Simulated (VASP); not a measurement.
# Sn (P6_3/mmc) in VASP: further runs

The runs below take Sn through relaxation of cell and atoms, with PBE.

Program: VASP 6.6.1. These are calculated values, not measurements. Logs are shortened: lines on timing, memory, paths and dates and some standing lists are left out, and cuts for length are marked.

### 1 The cell of the first run

The structure is hexagonal, space group P6_3/mmc (No. 194). Conventional cell: a = 2.695 Å, b = 2.695 Å, c = 4.365 Å, α = 90.00°, β = 90.00°, γ = 120.00°. Sn (site symmetry -6m2) has 12 Sn at 2.68 to 2.70 Å within 3.5 Å.

This isn't the form of Sn at room conditions, which is tetragonal (white tin).

### 2 Relaxation of cell and atoms, PBE, target pressure 180 GPa, at which the enthalpy is minimised

INCAR

```
SYSTEM = Sn
PREC     = Accurate       ! precision mode
ENCUT    = 600            ! plane-wave cutoff, eV
EDIFF    = 1E-7           ! SCF threshold, eV
ISMEAR   = -1             ! smearing method
SIGMA    = 0.08           ! smearing width, eV
LREAL    = .False.        ! projectors in reciprocal space
LASPH    = .True.         ! aspherical terms in the spheres
NELM     = 80             ! most SCF steps
ALGO     = Normal         ! electronic algorithm
ISIF     = 3              ! what is computed and relaxed
LWAVE    = .False.        ! write WAVECAR
LCHARG   = .False.        ! write CHGCAR
GGA      = PE             ! functional
IBRION   = 2              ! ionic algorithm
NSW      = 32             ! ionic steps
EDIFFG   = -0.005         ! ionic threshold
PSTRESS  = 1800.0
```

KPOINTS

```
Automatic mesh
0
Gamma
  16 16 9
  0 0 0
```

POSCAR

```
Sn
1.0
    2.6952710388      0.0000000000      0.0000000000
   -1.3476355194      2.3341731897      0.0000000000
    0.0000000000      0.0000000000      4.3652952648
Sn
2
Direct
    0.3333333333      0.6666666667      0.2500000000
    0.6666666667      0.3333333333      0.7500000000
```

Potentials or basis: VASP PAW PBE potentials, release 64 (Sn_d).

Run with:

```sh
> cat potpaw_PBE.64/Sn_d/POTCAR > POTCAR
> mpirun -np 1 vasp_std > vasp.out
```

OUTCAR:

```text
SYSTEM = Sn
   PREC = Accurate
   ENCUT = 600
   EDIFF = 1E-7
   ISMEAR = -1
   LREAL = .False.
   LASPH = .True.
   NELM = 80
   ISIF = 3
   GGA = PE
   IBRION = 2
   NSW = 32
   EDIFFG = -0.005
   PSTRESS = 1800.0

 ion  position               nearest neighbor table
   1  0.333  0.667  0.250-   2 2.68   2 2.68   2 2.68   2 2.68   2 2.68   2 2.68
   2  0.667  0.333  0.750-   1 2.68   1 2.68   1 2.68   1 2.68   1 2.68   1 2.68

  LATTYP: Found a hexagonal cell.
 ALAT       =     2.6952710388
 C/A-ratio  =     1.6196127224

  Lattice vectors:

 A1 = (   2.6952710388,   0.0000000000,   0.0000000000)
 A2 = (  -1.3476355194,   2.3341731897,   0.0000000000)
 A3 = (   0.0000000000,   0.0000000000,   4.3652952648)

Analysis of symmetry for initial positions (statically):
=====================================================================
 Subroutine PRICEL returns:
 Original cell was already a primitive cell.

 Routine SETGRP: Setting up the symmetry group for a
 hexagonal supercell.

 Subroutine GETGRP returns: Found 24 space group operations
 (whereof 12 operations were pure point group operations)
 out of a pool of 24 trial point group operations.

The static configuration has the point symmetry D_3d.
 The point group associated with its full space group is D_6h.

Analysis of symmetry for dynamics (positions and initial velocities):
=====================================================================
 Subroutine PRICEL returns:
 Original cell was already a primitive cell.

 Routine SETGRP: Setting up the symmetry group for a
 hexagonal supercell.

 Subroutine GETGRP returns: Found 24 space group operations
 (whereof 12 operations were pure point group operations)
 out of a pool of 24 trial point group operations.

The dynamic configuration has the point symmetry D_3d.
 The point group associated with its full space group is D_6h.

 Subroutine INISYM returns: Found 24 space group operations
 (whereof 12 operations are pure point group operations),
 and found     1 'primitive' translations

----------------------------------------------------------------------------------------

                                     Primitive cell

  volume of cell :      27.4631

  direct lattice vectors                    reciprocal lattice vectors
     2.695271039  0.000000000  0.000000000     0.371020200  0.214208612  0.000000000
    -1.347635519  2.334173190  0.000000000     0.000000000  0.428417225  0.000000000
     0.000000000  0.000000000  4.365295265     0.000000000  0.000000000  0.229079579

  length of vectors
     2.695271039  2.695271039  4.365295265     0.428417225  0.428417225  0.229079579

  position of ions in fractional coordinates (direct lattice)
     0.333333333  0.666666667  0.250000000
     0.666666667  0.333333333  0.750000000

  ion indices of the primitive-cell ions
   primitive index   ion index
                 1           1
                 2           2

----------------------------------------------------------------------------------------

 KPOINTS: Automatic mesh

Automatic generation of k-mesh.
 Grid dimensions read from file:
 generate k-points for:   16   16    9

 Generating k-lattice:

  Cartesian coordinates                     Fractional coordinates (reciprocal lattice)
     0.023188763  0.013388038  0.000000000     0.062500000  0.000000000  0.000000000
     0.000000000  0.026776077  0.000000000     0.000000000  0.062500000  0.000000000
     0.000000000  0.000000000  0.025453287     0.000000000  0.000000000  0.111111111

  Length of vectors
     0.026776077  0.026776077  0.025453287

  Shift w.r.t. Gamma in fractional coordinates (k-lattice)
     0.000000000  0.000000000  0.000000000

 Subroutine IBZKPT returns following result:
 ===========================================

 Found    150 irreducible k-points:

 Following reciprocal coordinates:
            Coordinates               Weight
  0.000000  0.000000  0.000000      1.000000
  0.062500  0.000000  0.000000      6.000000
  0.125000  0.000000  0.000000      6.000000
  0.187500  0.000000  0.000000      6.000000
  0.250000  0.000000  0.000000      6.000000
  0.312500  0.000000  0.000000      6.000000
[... 16 lines left out ...]
  0.187500  0.187500  0.000000      6.000000
  0.250000  0.187500  0.000000     12.000000
 [... further k-points ...]
   k-points           NKPTS =    150   k-points in BZ     NKDIM =    150   number of bands    NBANDS=     18
   number of dos      NEDOS =    301   number of ions     NIONS =      2
   total plane-waves  NPLWV =  20736
   dimension x,y,z NGX =    24 NGY =   24 NGZ =   36
   dimension x,y,z NGXF=    48 NGYF=   48 NGZF=   72
   ions per type =               2
   NGX,Y,Z   is equivalent  to a cutoff of  14.80, 14.80, 13.71 a.u.
   NGXF,Y,Z  is equivalent  to a cutoff of  29.61, 29.61, 27.42 a.u.
 SYSTEM =  Sn
   PREC   = accura    normal or accurate (medium, high low for compatibility)
   ISTART =      0    job   : 0-new  1-cont  2-samecut
   ICHARG =      2    charge: 1-file 2-atom 10-const
   ISPIN  =      1    spin polarized calculation?
   LNONCOLLINEAR =      F non collinear calculations
   LSORBIT =      F    spin-orbit coupling
   LASPH  =      T    aspherical Exc in radial PAW
   ENCUT  =  600.0 eV  44.10 Ry    6.64 a.u.   5.38  5.38  8.72*2*pi/ulx,y,z
   NELM   =     80;   NELMIN=  2; NELMDL= -5     # of ELM steps
   EDIFF  = 0.1E-06   stopping-criterion for ELM
   LREAL  =      F    real-space projection
   EDIFFG = -.5E-02   stopping-criterion for IOM
   NSW    =     32    number of steps for IOM
   IBRION =      2    ionic relax: 0-MD 1-quasi-New 2-CG
   NFREE  =      1    steps in history (QN), initial steepest desc. (CG)
   ISIF   =      3    stress and relaxation
   ISYM   =      2    0-nonsym 1-usesym 2-fastsym
   POTIM  = 0.5000    time-step for ionic-motion
   TEBEG  =    0.0;   TEEND  =   0.0 temperature during run
   PSTRESS= 1800.0 pullay stress
   NELECT =      28.0000    total number of electrons
   NUPDOWN=      -1.0000    fix difference up-down
   EMIN   =  10.00;   EMAX   =-10.00  energy-range for DOS
   EFERMI =   0.00;   METHOD = LEGACY
   ISMEAR =    -1;   SIGMA  =   0.08  broadening in eV -4-tet -1-fermi 0-gaus
   EFERMI_NEDOS =   21; number of points for ismear=-14 and -15
   IALGO  =     38    algorithm
   IMIX   =      4    mixing-type and parameters
     AMIX     =   0.40;   BMIX     =  1.00
     AMIX_MAG =   1.60;   BMIX_MAG =  1.00
  volume/ion in A,a.u.               =      13.73        92.66
  Fermi-wavevector in a.u.,A,eV,Ry     =   1.647699  3.113699 36.938606  2.714911
  Thomas-Fermi vector in A             =   2.737113
   LORBIT       =      0    0 simple, 1 ext, 2 COOP (PROOUT), +10 PAW based schemes
   GGA     = PE    functional components
   LHFCALC =     F    Hartree Fock is set to
   AEXX    =    0.0000 exact exchange contribution
   IVDW    =     0    specifies the selected vdW correction
   LEPSILON=     F    determine dielectric tensor
   LRPA    =     F    only Hartree local field effects (RPA)
 conjugate gradient relaxation of ions
 non-spin polarized calculation
  energy-cutoff  :      600.00
  volume of cell :       27.46
 maximum number of plane-waves:       942
 NGX is ok and might be reduce to    24

--------------------------------------- Ionic step        1  -------------------------------------------

 number of electron      27.9999999 magnetization

 Free energy of the ion-electron system (eV)
  ---------------------------------------------------
  ext. energy  EPLUGINS =         0.00000000
  ---------------------------------------------------
  free energy    TOTEN  =         0.41549146 eV

  energy without entropy =        0.43102194  energy(sigma->0) =        0.42325670

------------------------ aborting loop because EDIFF is reached ----------------------------------------

  FORCE on cell =-STRESS in cart. coord.  units (eV):
  Direction    XX          YY          ZZ          XY          YZ          ZX
  --------------------------------------------------------------------------------------
  -------------------------------------------------------------------------------------
  Total       30.8942814     30.8942814     30.8778327      0.0000000     -0.0000000      0.0000000
  in kB     1802.3516750   1802.3516750   1801.3920698      0.0000000     -0.0000000      0.0000000
  external PRESSURE =       2.0318066 kB  Pullay stress =    1800.0000000 kB
[... 251 lines left out ...]
  enthalpy is  TOTEN    =        31.2694581974 eV   P V=       30.8643798442

--------------------------------------- Ionic step        8  -------------------------------------------

 number of electron      27.9999999 magnetization

 Free energy of the ion-electron system (eV)
  ---------------------------------------------------
  ext. energy  EPLUGINS =         0.00000000
  ---------------------------------------------------
  free energy    TOTEN  =         0.40588417 eV

  energy without entropy =        0.42141512  energy(sigma->0) =        0.41364964

 E-fermi :  20.1537     XC(G=0): -14.0167

 val. band max:       20.1313274965   @ k =   0.2500   0.1875   0.3333
 cond. band min:      20.1542499274   @ k =   0.2500   0.2500   0.2222
 fundamental gap:      0.0229224310
 Fermi energy:        20.1536791825

 k-point     1 :       0.0000    0.0000    0.0000
  band No.  band energies     occupation
      1      -3.6055      2.00000
      2      -3.2131      2.00000
      3      -3.1459      2.00000
      4      -3.1459      2.00000
      5      -3.0370      2.00000
      6      -3.0370      2.00000
[... 10 lines left out ...]
     17      31.4596      0.00000
     18      31.6563      0.00000
[... 466 lines left out ...]
      2      -3.5032      2.00000
      3      -3.3326      2.00000
      4      -3.1697      2.00000
      5      -2.8505      2.00000
      6      -2.7711      2.00000
[... 10 lines left out ...]
     17      24.9023      0.00000
     18      26.5121      0.00000

 [... further k-points ...]

------------------------ aborting loop because EDIFF is reached ----------------------------------------

  FORCE on cell =-STRESS in cart. coord.  units (eV):
  Direction    XX          YY          ZZ          XY          YZ          ZX
  --------------------------------------------------------------------------------------
  -------------------------------------------------------------------------------------
  Total       30.8692317     30.8692317     30.8548873      0.0000000      0.0000000      0.0000000
  in kB     1800.3299693   1800.3299694   1799.4933852      0.0000000      0.0000000      0.0000000
  external PRESSURE =       0.0511079 kB  Pullay stress =    1800.0000000 kB
[... 17 lines left out ...]
  FREE ENERGIE OF THE ION-ELECTRON SYSTEM (eV)
  ---------------------------------------------------
  free  energy   TOTEN  =         0.4058841713 eV

  energy  without entropy=        0.4214151181  energy(sigma->0) =        0.41364964

  enthalpy is  TOTEN    =        31.2694581005 eV   P V=       30.8635739291

 reached required accuracy - stopping structural energy minimisation
```

It took 90 s on 1 thread of Intel Xeon 6975P-C (Granite Rapids), shared host; peak memory 0.21 GiB.

Results:

| Property | Result |
| --- | --- |
| Free energy | 0.4059 eV |
| Relaxed volume | 13.74 Å³/atom |
| Relaxed cell | a = 2.696 Å, b = 2.696 Å, c = 4.366 Å, α = 90.00°, β = 90.00°, γ = 120.00° |
| Space group after relaxing (to 0.1 Å) | P6_3/mmc (No. 194) |
| Energy change on relaxing (the run minimises the enthalpy) | -4.8 meV/atom |
| Ionic steps | 8 |
| Pressure after relaxing | 180.0 GPa |
| Band gap on the k mesh | zero (bands 14 and 15 overlap by 13.61 eV) |

Stress tensor (GPa, compression positive):
```
180.03   0.00   0.00
  0.00 180.03   0.00
  0.00   0.00 179.95
```

The path:
| step | energy change (eV) | largest force (eV/Å) | pressure (GPa) | volume (Å³) |
| --- | --- | --- | --- | --- |
| 1 | 0.0000 | 0.0000 | 180.20 | 27.46 |
| 2 | -0.0775 | 0.0000 | 178.48 | 27.53 |
| 3 | -0.0088 | 0.0000 | 180.14 | 27.47 |
| 4 | -0.0147 | 0.0000 | 179.88 | 27.48 |
| 5 | -0.0121 | 0.0000 | 179.94 | 27.47 |
| 6 | -0.0106 | 0.0000 | 179.99 | 27.47 |
| 7 | -0.0104 | 0.0000 | 179.97 | 27.47 |
| 8 | -0.0096 | 0.0000 | 180.01 | 27.47 |

Final structure:
```
Sn
1.0
     2.69559    0.00000    0.00000
    -1.34780    2.33445    0.00000
     0.00000    0.00000    4.36561
Sn
2
Direct
  0.33333 0.66667 0.25000
  0.66667 0.33333 0.75000
```

Caveat: the cell is relaxed towards a set pressure, so the run minimises the enthalpy, not the energy; spin-orbit coupling is left out, which moves the levels of the heavy elements.

### 3 Relaxation of cell and atoms, PBE, target pressure 180 GPa, at which the enthalpy is minimised

INCAR

```
PREC = Accurate ; ENCUT = 600
EDIFF = 1E-6 ; ISMEAR = -1
SIGMA = 0.08 ; LREAL = False
LASPH = True ; NELM = 80
ALGO = Normal ; ISIF = 3
LWAVE = False ; LCHARG = False
GGA = PE ; IBRION = 2
NSW = 60 ; EDIFFG = -0.005
PSTRESS = 1800.0
```

KPOINTS

```
regular mesh
0
Gamma
  13 13 4
```

POSCAR

```
Sn
1.0
    2.6894646191      0.0000000000      0.0000000000
   -1.3447323096      2.3291446828      0.0000000000
    0.0000000000      0.0000000000      8.7407600122
Sn
4
Direct
    0.0000000000      0.0000000000      0.0000000000
    0.0000000000      0.0000000000      0.5000000000
    0.3333333333      0.6666666667      0.2500000000
    0.6666666667      0.3333333333      0.7500000000
```

Potentials or basis: VASP PAW PBE potentials, release 64 (Sn_d).

Run with:

```sh
> cat potpaw_PBE.64/Sn_d/POTCAR > POTCAR
> mpirun -np 1 vasp_std > vasp.out
```

It took 2.6 min on 1 thread of Intel Xeon 6975P-C (Granite Rapids), shared host; peak memory 0.26 GiB.

Results (log left out):

* Free energy: 0.9196 eV
* Relaxed volume: 13.78 Å³/atom
* Relaxed cell: a = 2.692 Å, b = 2.692 Å, c = 8.783 Å, α = 90.00°, β = 90.00°, γ = 120.00°
* Space group after relaxing (to 0.1 Å): P6_3/mmc (No. 194)
* Energy change on relaxing (the run minimises the enthalpy): -106.5 meV/atom
* Ionic steps: 5
* Pressure after relaxing: 180.0 GPa
* Band gap on the k mesh: zero (bands 28 and 29 overlap by 13.30 eV)

Step by step:
```tsv
step	energy change (eV)	largest force (eV/Å)	pressure (GPa)	volume (Å³)
1	0.0000	0.0000	184.66	54.75
2	-3.3269	0.0000	147.98	57.97
3	-0.4384	0.0000	179.93	55.14
4	-0.4297	0.0000	180.01	55.13
5	-0.4259	0.0000	180.03	55.13
```

Final structure:
```cif
data_structure
_symmetry_space_group_name_H-M 'P 1'
_symmetry_Int_Tables_number 1
_cell_length_a 2.6921
_cell_length_b 2.6921
_cell_length_c 8.7832
_cell_angle_alpha 90.000
_cell_angle_beta 90.000
_cell_angle_gamma 120.000
_cell_volume 55.13
loop_
_atom_site_label
_atom_site_type_symbol
_atom_site_fract_x
_atom_site_fract_y
_atom_site_fract_z
_atom_site_occupancy
Sn1 Sn 0.00000 0.00000 0.00000 1
Sn2 Sn 0.00000 0.00000 0.50000 1
Sn3 Sn 0.33333 0.66667 0.25000 1
Sn4 Sn 0.66667 0.33333 0.75000 1
```

Levels at points of the mesh, in eV from the Fermi level:
| k point | band 24 | band 25 | band 26 | band 27 | band 28 | band 29 | band 30 | band 31 | band 32 | band 33 |
| --- | --- | --- | --- | --- | --- | --- | --- | --- | --- | --- |
| (0.00, 0.00, 0.00) | -9.77 | -8.31 | 1.84 | 1.84 | 9.27 | 9.51 | 10.13 | 10.13 | 10.35 | 10.98 |
| (0.00, 0.00, 0.50) | -13.19 | -3.92 | -3.92 | 7.80 | 7.80 | 9.54 | 9.54 | 10.58 | 10.58 | 10.58 |

Caveat: the cell is relaxed towards a set pressure, so the run minimises the enthalpy, not the energy; spin-orbit coupling is left out, which moves the levels of the heavy elements.

The gap in the log of VASP goes by the Fermi energy; the results here count the filled bands.